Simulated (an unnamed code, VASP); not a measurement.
## TiC in VASP and in the unnamed code

```
Ti C
1.0
     2.18962    2.18962    0.00000
    -2.18962    2.18962    0.00000
     0.00000    0.00000    4.37924
Ti C
2 2
Direct
  0.00000 0.00000 0.00000
  0.50000 0.50000 0.50000
  0.50000 0.50000 0.00000
  0.00000 0.00000 0.50000
```

Change from the starting cell: equal strain along all axes, cell held, atoms relaxed: +2.0 %.

Alike in both runs: task single point; functional PBEsol; k mesh 18 × 18 × 12; occupations gaussian, width 0.1 eV; no spin polarisation.

|  | VASP | unnamed code |
| --- | --- | --- |
| version | VASP 6.6.1 | unnamed code |
| potentials or method | VASP PAW PBE potentials, release 64 (Ti_sv, C) | scalar-relativistic, plane waves, PAW |
| plane-wave cutoff (eV) | 520 | 420 |
| valence electrons in the cell | 32 | 32 |

```csv
,VASP,unnamed code,unnamed code less VASP
gap on the k mesh at the Fermi level (eV),none,none,-
pressure (GPa),-13.8,-14.1,-0.32
```

VASP's potentials were made for PBE, not for PBEsol. A gap of «none» marks a metal or a gap that the smearing closes.

How long it took:

|  | VASP | unnamed code |
| --- | --- | --- |
| wall time | not given | 19 s |
| run on | 1 core | 1 thread |
| processor | Intel Xeon Platinum 8259CL (Skylake/Cascade Lake) | Intel Xeon Platinum 8259CL (Skylake/Cascade Lake) |
| launch command | `mpirun -np 1 vasp_std > vasp.out` | `dft run input.yaml --threads 1 --pin off --max-ram 2560MiB --backend cpu --events-out ev --progress --plain --runs-dir out` |

Each run was timed once on a host shared with other jobs, which can slow it. A run may also have computed things that aren't shown. The unnamed code was a development build.
